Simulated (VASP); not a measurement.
Here is a VASP 6.6.1 calculation.

INCAR

```
PREC = Accurate ; ENCUT = 520
EDIFF = 1E-7 ; ISMEAR = 0
SIGMA = 0.15 ; LREAL = False
LASPH = True ; NELM = 150
ALGO = Normal ; ISIF = 2
LWAVE = False ; LCHARG = False
ISPIN = 2 ; MAGMOM = 1.72 1.72
LORBIT = 11 ; LMAXMIX = 4
GGA = CA ; NBANDS = 20
```

File KPOINTS:

```
regular mesh
0
Gamma
  21 21 12
```

POSCAR

```
Co
1.0
    2.3680406896      0.0000000000      0.0000000000
   -1.1840203448      2.0507833944      0.0000000000
    0.0000000000      0.0000000000      3.8198077364
Co
2
Direct
    0.6666666667      0.3333333333      0.2270276396
    0.3333333333      0.6666666667      0.7729723604
```

Potentials or basis: VASP PAW LDA potentials, release 64 (Co).

The run is started by

```console
$ cat potpaw_LDA.64/Co/POTCAR > POTCAR
$ mpirun -np 1 vasp_std > vasp.out
```

(1) What does it give for the site moments?

(2) What does it give for the pressure?

(3) What does it give for the largest force?

Results:

(1) Co +1.35 μB.

(2) 30.0 GPa.

(3) 2.746 eV/Å.

Caveat: the cell differs from its parent crystal (atoms displaced along a vibrational mode, the cell strained); the stress differs along the axes, from 28 to 34 GPa; forces of over 1 eV/Å act on the atoms, so gaps and moduli don't describe the material at rest.

Run time: the LDA single point behind this (2 atoms in its input) took 2.4 min of wall time on one MPI rank of Intel Xeon 6975P-C (Granite Rapids). The host was shared with other jobs, which can slow a run.
